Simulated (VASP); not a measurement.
**NbB17N18 (a cell with a defect): single point with LDA**

System: NbB17N18 (a cell with a defect).

```
B N Nb
1.0
     7.46503    0.00000    0.00000
    -3.73252    6.46491    0.00000
     0.00000    0.00000    6.49548
B N Nb
17 18 1
Cartesian
  0.0345 1.4977 1.6641
  1.2287 0.6370 4.8583
  -1.2094 3.6639 1.5965
  -0.0652 2.7901 4.7085
  -2.4516 5.8236 1.5822
  -1.2772 4.9530 4.6561
  2.5215 1.5160 1.5620
  3.6996 0.6303 4.8165
  1.2660 3.6785 1.8423
  0.0350 5.8250 1.5919
  1.1873 4.9694 4.6660
  5.0137 1.5011 1.6333
  6.1932 0.6361 4.7853
  3.7774 3.6753 1.7049
  4.9711 2.7881 4.7439
  2.5281 5.8284 1.6675
  3.7186 4.9591 4.7480
  -0.0274 1.3536 4.8275
  1.2653 0.7847 1.6220
  -1.2770 3.5141 4.6246
  0.0377 2.9453 1.6770
  -2.5102 5.6729 4.7270
  -1.2120 5.0959 1.5358
  2.4803 1.2718 5.0727
  3.7760 0.7822 1.5919
  1.1196 3.5537 4.7558
  2.5244 2.9497 1.8729
  -0.0377 5.6806 4.6068
  1.2797 5.1023 1.6707
  4.9554 1.3540 4.7925
  6.2518 0.7946 1.6477
  3.7878 3.5394 4.8473
  5.0118 2.9406 1.6162
  2.4581 5.6604 4.7644
  3.7622 5.1110 1.6388
  2.4024 2.9815 6.0915
```

```yaml
Program: VASP 6.6.1
Task: single point
Functional: LDA
Potentials_or_basis: VASP PAW LDA potentials, release 64 (B, N, Nb_sv)
Cutoff: 520 eV
k_mesh: 1 × 1 × 1, shifted
Occupations: fermi-dirac, width 0.01 eV
Spin: no spin polarisation
Dipole_correction: no
Further_INCAR_settings: LREAL = Auto; ALGO = Normal; EDIFF = 1e-06; NBANDS = 101
```

```
Pressure               : 5.1 GPa
Largest force          : 0.565 eV/Å
Band gap on the k mesh : 0.20 eV
```

Forces on the atoms (eV/Å):
```
B   -0.168  0.161  0.004
B    0.199 -0.160  0.019
B   -0.118  0.051  0.011
B    0.216 -0.064 -0.011
B   -0.227  0.084  0.022
B    0.155 -0.022 -0.043
B   -0.153 -0.089  0.329
B    0.219 -0.023 -0.104
B   -0.060  0.019 -0.372
B   -0.167 -0.034 -0.013
B    0.106 -0.069  0.045
B   -0.208  0.057 -0.007
B    0.096  0.004  0.035
B   -0.118  0.119  0.167
B    0.064 -0.011 -0.046
B   -0.273  0.108 -0.015
B    0.238 -0.069  0.034
N   -0.117  0.099 -0.098
N    0.173 -0.060 -0.040
N   -0.229  0.011  0.091
N    0.058 -0.187  0.075
N   -0.159  0.120 -0.107
N    0.219 -0.024  0.078
N   -0.519  0.109  0.193
N    0.068  0.116 -0.045
N   -0.038  0.116  0.016
N    0.099 -0.035 -0.479
N   -0.162  0.032  0.178
N    0.186  0.011  0.139
N   -0.036 -0.140  0.059
N    0.230 -0.180  0.002
N   -0.185  0.302  0.210
N    0.086 -0.006 -0.006
N   -0.142 -0.051 -0.041
N    0.255 -0.131  0.052
Nb   0.412 -0.163 -0.332
```

Stress tensor (GPa, compression positive):
```
 8.42 -0.58  0.10
-0.58  6.78  0.11
 0.10  0.11 -0.04
```

Levels at points of the mesh, in eV from the valence-band top:
```csv
k point,band 75,band 76,band 77,band 78,band 79,band 80
"(0.25, 0.25, 0.25)",-2.81,-2.67,-0.09,0.30,1.08,1.43
```

Wall time 6.7 min on 1 thread of Intel(R) Xeon(R) Processor (Emerald Rapids), with other jobs on the host, peak memory 0.38 GiB.
